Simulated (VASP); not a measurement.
Input of a VASP 6.6.1 run:

Contents of INCAR:

```
PREC     = Accurate       # precision mode
ENCUT    = 520            # plane-wave cutoff, eV
EDIFF    = 1E-7           # SCF threshold, eV
ISMEAR   = 0              # smearing method
SIGMA    = 0.1            # smearing width, eV
LREAL    = Auto         
LASPH    = T              # aspherical terms in the spheres
NELM     = 60             # most SCF steps
ALGO     = Fast           # electronic algorithm
ISIF     = 2              # what is computed and relaxed
LWAVE    = F              # write WAVECAR
LCHARG   = F              # write CHGCAR
GGA      = PE             # functional
NBANDS   = 116            # bands
```

Contents of KPOINTS:

```
regular mesh
0
Gamma
  4 4 4
```

Contents of POSCAR:

```
Si17W9
1.0
    0.0000000000      0.0000000000     -7.8668278230
   -4.8434929727     -4.8434929727     -3.9334139115
   -4.8434929727      4.8434929727     -3.9334139115
Si W
17 9
Direct
    0.6682223972      0.3333333333      0.6671735690
    0.3353959663      0.3333333333      0.3328264310
    0.9978589244      0.0073301108      0.3260032225
    0.6682223972      0.0005069024      1.0000000000
    0.3238621470      0.0073301108      0.6739967775
    0.9978589244      0.6593365559      0.6739967775
    0.6718557019      0.6593365559      0.3260032225
    0.3353959663      0.6661597643      0.0000000000
    0.0036047005      0.6535529240      1.0000000000
    0.6663527814      0.6671174422      0.6662158911
    0.3325686726      0.6671174422      0.3337841089
    0.0036047005      0.3333333333      0.3202195907
    0.6846908554      0.3333333333      0.0000000000
    0.3238242912      0.3333333333      0.6797804093
    0.0001368903      0.9995492245      0.6662158911
    0.6663527814      0.9995492245      0.3337841089
    0.3238242912      1.0131137427      0.0000000000
    0.6580256349      0.6766837272      0.0000000000
    0.3332908987      0.6681071600      0.6652261734
   -0.0014829279      0.6681071600      0.3347738266
    0.6580256349      0.3333333333      0.3433503939
    0.3456417606      0.3333333333      0.0000000000
    0.0013760288      0.3333333333      0.6566496061
    0.6680647253      0.9985595067      0.6652261734
    0.3332908987      0.9985595067      0.3347738266
    1.0013760288      0.9899829394      1.0000000000
```

Potentials or basis: VASP PAW PBE potentials, release 64 (Si, W_sv).

Launch:

```sh
$ cat potpaw_PBE.64/Si/POTCAR potpaw_PBE.64/W_sv/POTCAR > POTCAR
$ mpirun -np 1 vasp_std > vasp.out
```

Problem. Estimate the pressure.

Solution. -1.0 GPa.

Problem. Estimate the band gap on the k mesh.

Solution. Zero (bands 97 and 98 overlap by 0.73 eV).

Problem. What does it give for the largest force?

Solution. 0.019 eV/Å.

Forces in eV/Å, atoms in the order of the input:
```
Si   0.003 -0.003 -0.005
Si  -0.003  0.003 -0.005
Si   0.000  0.005 -0.006
Si   0.003  0.003 -0.005
Si   0.005  0.000 -0.006
Si   0.000 -0.005 -0.006
Si  -0.005  0.000 -0.006
Si  -0.003 -0.003 -0.005
Si   0.002  0.002  0.011
Si   0.000  0.008  0.006
Si   0.008  0.000  0.006
Si   0.002 -0.002  0.011
Si   0.000  0.000  0.002
Si  -0.002  0.002  0.011
Si  -0.008  0.000  0.006
Si   0.000 -0.008  0.006
Si  -0.002 -0.002  0.011
W    0.001  0.001 -0.002
W    0.000 -0.018 -0.006
W   -0.018  0.000 -0.006
W    0.001 -0.001 -0.002
W    0.000  0.000  0.007
W   -0.001  0.001 -0.002
W    0.018  0.000 -0.006
W    0.000  0.018 -0.006
W   -0.001 -0.001 -0.002
```

Caveat: the cell differs from its parent crystal (atoms taken out, then relaxed in part); spin-orbit coupling is left out, which moves the levels of the heavy elements.

Cost: the PBE single point behind this (26 atoms in its input) took 51 min on one MPI rank of virtual AMD Turin. The host was shared with other jobs, which can slow a run.
